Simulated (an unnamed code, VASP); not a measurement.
**One calculation of Ge2Se, two programs**

```xyz
3
Lattice="1.8327 1.0581 5.5110 -1.8327 1.0581 5.5110 0.0000 -2.1162 5.5110" Properties=species:S:1:pos:R:3 pbc="T T T"
Ge    0.0000    0.0000   12.8347
Ge    0.0000    0.0000    9.1549
Se    0.0000    0.0000    0.0537
```

Alike in both runs: functional PBE; k mesh 6 × 6 × 6; occupations gaussian, width 0.1 eV; no spin polarisation.

The unnamed code relaxed the structure, and its values are those at the end. VASP's run is a single point on that final structure, the one shown.

|  | VASP | unnamed code |
| --- | --- | --- |
| version | VASP 6.6.1 | unnamed code |
| potentials or method | VASP PAW PBE potentials, release 64 (Ge_d, Se) | scalar-relativistic, plane waves, PAW |
| plane-wave cutoff (eV) | 520 | 420 |
| valence electrons in the cell | 34 | 44 |

|  | VASP | unnamed code | unnamed code less VASP |
| --- | --- | --- | --- |
| gap on the k mesh at the Fermi level (eV) | none | none | - |
| pressure (GPa) | 0.0 | 0.0 | -0.03 |

A gap of «none» marks a metal or a gap that the smearing closes. VASP's potentials hold 34 valence electrons a cell and the unnamed code's 44, so a difference there can come from the potentials and not from the codes.

How long it took:

- unnamed code: 30 s of wall time on 1 thread of an Intel Xeon 6975P-C (Granite Rapids), started by `dft run input.yaml --threads 1 --pin off --max-ram 2560MiB --backend cpu --events-out ev --progress --plain --runs-dir out`.

Each time is that of a single run on a host shared with other jobs, which can slow it. The unnamed code's time covers its whole relaxation, of 12 steps. The unnamed code was a development build. These times show the scale of the cost.
